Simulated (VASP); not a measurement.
**AcAg2Ge2: single point with PBEsol**

AcAg2Ge2:

```xyz
5
Lattice="-2.3520 2.3520 6.1594 2.3520 -2.3520 6.1594 2.3520 2.3520 -6.1594" Properties=species:S:1:pos:R:3 pbc="T T T"
Ac    0.0000    0.0000    0.0000
Ag    0.0000    2.3520    3.0797
Ag    2.3520    0.0000    3.0797
Ge    0.0000    0.0000    4.6072
Ge    0.0000    0.0000    7.7116
```

```json
{"Program": "VASP 6.6.1", "Task": "single point", "Functional": "PBEsol", "Potentials or basis": "VASP PAW PBE potentials, release 64 (Ac, Ag, Ge_d)", "Cutoff": "520 eV", "k mesh": "6 × 6 × 6", "Occupations": "gaussian, width 0.05 eV", "Spin": "no spin polarisation", "Dipole correction": "no", "Further INCAR settings": "ALGO = Normal; EDIFF = 1e-06; NBANDS = 38"}
```

```yaml
Pressure: -11.3 GPa
Largest_force: 0.329 eV/Å
Band_gap_on_the_k_mesh: zero (an odd number of electrons rules out a gap without spin polarisation)
```

Forces on the atoms (eV/Å):
```
Ac   0.000  0.000  0.000
Ag   0.000  0.000  0.000
Ag   0.000  0.000  0.000
Ge   0.000  0.000  0.329
Ge   0.000  0.000 -0.329
```

Stress tensor (GPa, compression positive):
```
-10.42   0.00   0.00
  0.00 -10.42   0.00
  0.00   0.00 -13.15
```

Levels at points of the mesh, in eV from the Fermi level:
| k point | band 27 | band 28 | band 29 | band 30 | band 31 | band 32 | band 33 | band 34 | band 35 | band 36 |
| --- | --- | --- | --- | --- | --- | --- | --- | --- | --- | --- |
| (0.00, 0.00, 0.00) | -3.03 | -1.05 | -1.05 | -0.02 | 0.80 | 0.80 | 1.08 | 1.91 | 2.89 | 3.03 |
| (0.50, 0.00, 0.00) | -3.06 | -2.98 | -0.64 | 0.04 | 0.15 | 0.95 | 1.54 | 2.25 | 2.59 | 3.01 |
| (0.50, 0.50, 0.00) | -2.33 | -2.30 | -2.22 | -1.51 | -1.24 | 0.58 | 1.93 | 2.85 | 3.81 | 3.94 |
| (0.50, 0.50, 0.50) | -0.92 | -0.92 | -0.49 | -0.42 | -0.03 | 0.96 | 1.33 | 1.33 | 2.85 | 3.13 |

It took 3.2 min on 1 thread of Intel(R) Xeon(R) 6975P-C (Granite Rapids), with other jobs on the host, peak memory 0.5 GiB.

Caveat: the cell stands under tension; the PAW data sets were made with another functional, which shifts forces and pressure a little; spin-orbit coupling is left out, which moves the levels of the heavy elements.
